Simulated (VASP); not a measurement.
Write the native input for VASP 6.6.1 that does the following.

```yaml
Task: single point
Functional: LDA
Potentials_or_basis: VASP PAW LDA potentials, release 64 (Al, O)
Cutoff: 600 eV
k_mesh: 4 × 4 × 4
Occupations: gaussian, width 0.01 eV
Spin: no spin polarisation
Dipole_correction: no
Further_INCAR_settings: ALGO = Normal; EDIFF = 1e-06; NBANDS = 35
```

The structure of Al2O3 lies in POSCAR:

```
Al2O3
1.0
    2.3988000100      1.3849478300      4.4627087000
   -2.3988000100      1.3849478300      4.4627087000
    0.0000000000     -2.7698956700      4.4627087000
Al O
4 6
Direct
    0.0000000000      0.0000000000      0.0000000000
    0.5000000000      0.5000000000      0.5000000000
    0.6931981500      0.6931981500      0.6931981500
    0.3068018500      0.3068018500      0.3068018500
    0.3960377100      0.1079725200      0.7203614700
    0.8920274800      0.2796385300      0.6039622900
    0.2796385300      0.6039622900      0.8920274800
    0.7203614700      0.3960377100      0.1079725200
    0.1079725200      0.7203614700      0.3960377100
    0.6039622900      0.8920274800      0.2796385300
```

One way to write it, as run:

INCAR

```
SYSTEM = Al2O3
  PREC = Accurate
  ENCUT = 600
  EDIFF = 1E-6
  ISMEAR = 0
  SIGMA = 0.01
  LREAL = .False.
  LASPH = .True.
  NELM = 120
  ALGO = Normal
  ISIF = 2
  LWAVE = .False.
  LCHARG = .False.
  GGA = CA
  NBANDS = 35
  GGA_COMPAT = .False.
```

KPOINTS

```
Automatic mesh
0
Gamma
  4 4 4
  0 0 0
```

Potentials or basis: VASP PAW LDA potentials, release 64 (Al, O).

Run with:

```bash
$ cat potpaw_LDA.64/Al/POTCAR potpaw_LDA.64/O/POTCAR > POTCAR
$ mpirun -np 1 vasp_std > vasp.out
```

It gave:

```json
{
 "Pressure": "-3.4 GPa",
 "Largest force": "0.076 eV/Å",
 "Band gap on the k mesh": "6.00 eV (least direct gap 6.01 eV)"
}
```

Caveat: the cell stands under tension.

It took 64 s on 1 thread of Intel Xeon 8481C (shared host), peak memory 0.22 GiB.
